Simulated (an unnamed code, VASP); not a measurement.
## One calculation of CsCl, two programs

Contents of POSCAR:

```
CsCl
1.0
    4.1230000000      0.0000000000      0.0000000000
    0.0000000000      4.1230000000      0.0000000000
    0.0000000000      0.0000000000      3.7931600000
Cs Cl
1 1
Direct
    0.0000000000      0.0000000000      0.0000000000
    0.5000000000      0.5000000000      0.5000000000
```

Contents of INCAR.step1:

```
SYSTEM = CsCl
PREC = Accurate
ENCUT = 550
ISMEAR = 0
SIGMA = 0.05
LREAL = .False.
LASPH = .True.
NELM = 120
NBANDS = 15
GGA = PE
ALGO = Normal
EDIFF = 1E-5
LWAVE = .True.
LCHARG = .False.
GGA_COMPAT = .False.
```

The input INCAR.step2:

```
SYSTEM = CsCl
PREC = Accurate
ENCUT = 550
EDIFF = 1E-6
ISMEAR = 0
SIGMA = 0.05
LREAL = .False.
LASPH = .True.
NELM = 120
ALGO = Normal
ISIF = 2
LWAVE = .False.
LCHARG = .False.
METAGGA = R2SCAN
LMIXTAU = .True.
NBANDS = 15
ISTART = 1
GGA_COMPAT = .False.
```

Contents of KPOINTS:

```
regular mesh
0
Gamma
  6 6 6
  0 0 0
```

Input for the unnamed code:

```yaml
crystal:
  lattice:
    - [4.123, 0.0, 0.0]
    - [0.0, 4.123, 0.0]
    - [0.0, 0.0, 3.79316]
  atoms:
    - { symbol: Cs, position: [0.0, 0.0, 0.0] }
    - { symbol: Cl, position: [0.5, 0.5, 0.5] }
basis:
  ecutwfc: 500
kpoints:
  mp_grid: { grid: [6, 6, 6] }
hamiltonian:
  xc: r2scan
scf:
  occupations: { method: gaussian, width: 0.05 }
output:
  forces: true
  stress: true
  eigenvalues: true
```

Change from the starting cell: strain +0.000 along x and y, -0.080 along z, atoms carried along.

Alike in both runs: task single point; functional r2SCAN; k mesh 6 × 6 × 6; occupations gaussian, width 0.05 eV; no spin polarisation.

|  | VASP | unnamed code |
| --- | --- | --- |
| version | VASP 6.6.1 | unnamed code |
| potentials or method | VASP PAW PBE potentials, release 64 (Cs_sv, Cl) | scalar-relativistic, plane waves, PAW |
| plane-wave cutoff (eV) | 550 | 500 |
| valence electrons in the cell | 16 | 16 |

|  | VASP | unnamed code | unnamed code less VASP |
| --- | --- | --- | --- |
| gap on the k mesh at the Fermi level (eV) | 5.44 | 5.44 | +0.004 |
| least direct gap on the mesh (eV) | 5.44 | 5.44 | +0.004 |
| pressure (GPa) | 2.3 | 2.3 | -0.07 |
| traceless stress, the component that is largest in VASP (GPa) | 1.86 | 1.86 | -0.009 |

VASP's potentials were made for PBE, not for r2SCAN.

Neither program's run includes spin-orbit coupling.

How long it took:

- unnamed code: 5.9 s of wall time on 1 thread of an Arm Neoverse V1, started by `dft run input.yaml --threads 1 --pin off --max-ram 2560MiB --backend cpu --events-out ev --progress --plain --runs-dir out`.

Each run was timed once on a shared host, so it is rough. A run may also have computed things that aren't shown. The unnamed code was a development build.
